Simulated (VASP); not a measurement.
Write the native input for VASP 6.6.1 that does the following.

```
Task                   : single point
Functional             : PBE
Potentials or basis    : VASP PAW PBE potentials, release 64 (Si)
Cutoff                 : 520 eV
k mesh                 : 2 × 2 × 2
Occupations            : gaussian, width 0.05 eV
Spin                   : no spin polarisation
Dipole correction      : no
Further INCAR settings : LREAL = Auto; ALGO = Normal; EDIFF = 1e-06; NBANDS = 48
```

The structure of Si (a cell with a defect) lies in POSCAR:

```
Si
1.0
    0.0000000000      5.4300000000      5.4300000000
    5.4300000000      0.0000000000      5.4300000000
    5.4300000000      5.4300000000      0.0000000000
Si
17
Direct
   -0.0202919890      0.0597367403     -0.0197639963
    0.1265191529      0.1351784530      0.1270313076
    0.0136080110     -0.0098396869      0.4980750460
    0.1265199816      0.1351790976      0.6111877532
    0.0091158379      0.5069976059      0.0096405157
    0.1059004604      0.6811820442      0.1064168508
    0.0091153775      0.5069976980      0.4741621547
    0.1504798343      0.6183558932      0.6155398711
    0.4975597606     -0.0098465009      0.0141323204
    0.6106634438      0.1351842541      0.1270356354
    0.4975600368     -0.0098473297      0.4980731123
    0.6444976059      0.0653742173      0.6450230203
    0.4736462247      0.5070012891      0.0096340700
    0.6150215470      0.6183495396      0.1509896869
    0.5182758748      0.4440607735      0.5187895028
    0.6150218232      0.6183490792      0.6155551565
    0.8121785451      0.5623927256      0.8126724678
```

These files were run (other wordings do the same):

INCAR

```
SYSTEM = Si
PREC = Accurate
ENCUT = 520
EDIFF = 1E-6
ISMEAR = 0
SIGMA = 0.05
LREAL = Auto
LASPH = .True.
NELM = 100
ALGO = Normal
ISIF = 2
LWAVE = .False.
LCHARG = .False.
GGA = PE
NBANDS = 48
```

KPOINTS

```
Automatic mesh
0
Gamma
  2 2 2
  0 0 0
```

Potentials or basis: VASP PAW PBE potentials, release 64 (Si).

Command:

```console
$ cat potpaw_PBE.64/Si/POTCAR > POTCAR
$ mpirun -np 1 vasp_std > vasp.out
```

It gave:

```yaml
Pressure: 4.7 GPa
Largest_force: 0.007 eV/Å
Band_gap_on_the_k_mesh: 0.06 eV
```

Caveat: the k points lie up to 0.50 Å⁻¹ apart.

It took 110 s on 1 thread of Intel(R) Xeon(R) Platinum 8488C (Sapphire Rapids), on a shared host, peak memory 0.45 GiB.
